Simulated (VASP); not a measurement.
Write the native input for VASP 6.6.1 that does the following.

```yaml
Task: single point
Functional: r2SCAN
Potentials_or_basis: VASP PAW PBE potentials, release 64 (Si, O)
Cutoff: 660 eV
k_mesh: 1 × 1 × 1
Occupations: gaussian, width 0.01 eV
Spin: no spin polarisation
Dipole_correction: no
Further_INCAR_settings: ALGO = Normal; EDIFF = 1e-06; NBANDS = 82
```

SiO2:

```xyz
24
Lattice="-4.9546 4.9546 7.3113 2.4773 -2.4773 3.6557 4.9546 4.9546 -7.3113" Properties=species:S:1:pos:R:3 pbc="T T T"
Si   -0.0510    0.0665    0.0370
Si   -0.0140    2.4364    1.8967
Si    2.5016    2.4620   -3.6760
Si    2.4633    4.9761   -1.8565
Si   -2.5305    2.5222    3.6703
Si   -2.4665    4.8749    5.4759
Si    0.0744    4.9153   -0.0148
Si   -0.0454    7.4410    1.7766
O     0.4519    1.2242    0.9113
O     1.2395    2.9447    2.7109
O    -1.2234    1.9610    2.7436
O    -0.4013    3.6224    0.8673
O     2.9904    3.6328   -2.7079
O     3.7246    5.4340   -0.9257
O     1.1818    4.3896   -0.8021
O     1.9856    6.1833   -2.7406
O    -1.9093    3.6500    4.5682
O    -1.2661    5.3996    6.4403
O    -3.7312    4.4015    6.4371
O    -2.9967    6.2328    4.5195
O     0.4640    6.2149    0.8710
O     1.2067    7.9209    2.7781
O    -1.2457    6.9880    2.7273
O    -0.4492    8.6240    0.9563
```

One way to write it, as run:

POSCAR

```
SiO2
1.0
   -4.9545800000      4.9545800000      7.3113420000
    2.4772900000     -2.4772900000      3.6556710000
    4.9545800000      4.9545800000     -7.3113420000
Si O
8 16
Direct
    0.0092360000     -0.0052360000      0.0015600000
    0.3755790000      0.2565980000      0.2444620000
   -0.0029360000      0.0021200000      0.5009080000
    0.3752090000      0.2432500000      0.7507570000
    0.5055330000     -0.0087430000     -0.0008420000
    0.8664400000      0.2511280000      0.2430470000
    0.4950300000      0.0129940000      0.5035480000
    0.8724120000      0.2338140000      0.7463330000
    0.1858620000      0.2158500000      0.1691480000
    0.4825600000      0.6209520000      0.4222600000
    0.3855260000      0.1283340000      0.0744440000
    0.4248690000      0.0376200000      0.3250590000
    0.1814270000      0.2331890000      0.6683940000
    0.4850770000      0.6251510000      0.9242580000
    0.3881330000      0.1288150000      0.5622500000
    0.4365760000      0.0259270000      0.8243810000
    0.6807520000      0.2394610000      0.1756680000
    0.9853380000      0.6253150000      0.4171350000
    0.8843930000      0.1273320000      0.0676380000
    0.9380630000      0.0133050000      0.3265680000
    0.6867520000      0.2127870000      0.6740100000
    0.9893380000      0.6235170000      0.9211310000
    0.8917200000      0.1215870000      0.5794930000
    0.9357030000      0.0401380000      0.8249700000
```

INCAR.step1

```
ALGO = Normal
EDIFF = 1E-5
ENCUT = 660
GGA = PE
GGA_COMPAT = F
ISMEAR = 0
LASPH = T
LCHARG = F
LREAL = F
LWAVE = T
NBANDS = 82
NELM = 120
PREC = Accurate
SIGMA = 0.01
```

INCAR.step2

```
ALGO = Normal
EDIFF = 1E-6
ENCUT = 660
GGA_COMPAT = F
ISIF = 2
ISMEAR = 0
ISTART = 1
LASPH = T
LCHARG = T
LELF = T
LMIXTAU = T
LREAL = F
LVHAR = T
LWAVE = F
METAGGA = R2SCAN
NBANDS = 82
NELM = 120
PREC = Accurate
SIGMA = 0.01
```

KPOINTS

```
k-points
0
Gamma
  1 1 1
```

Potentials or basis: VASP PAW PBE potentials, release 64 (Si, O).

The run is started by

```sh
$ cat potpaw_PBE.64/Si/POTCAR potpaw_PBE.64/O/POTCAR > POTCAR
$ cp INCAR.step1 INCAR
$ mpirun -np 1 vasp_gam > vasp.out
$ cp INCAR.step2 INCAR
$ mpirun -np 1 vasp_gam > vasp.out
```

It gave:

```
Pressure      : 1.6 GPa
Largest force : 10.847 eV/Å
```

Caveat: the k points lie up to 1.24 Å⁻¹ apart, too coarse for converged energies, forces and pressures; the PAW data sets were made with another functional, which shifts forces and pressure a little.

Run time: 8.9 min on 1 thread of Intel Xeon 8259CL, with other jobs on the host, peak memory 0.77 GiB.
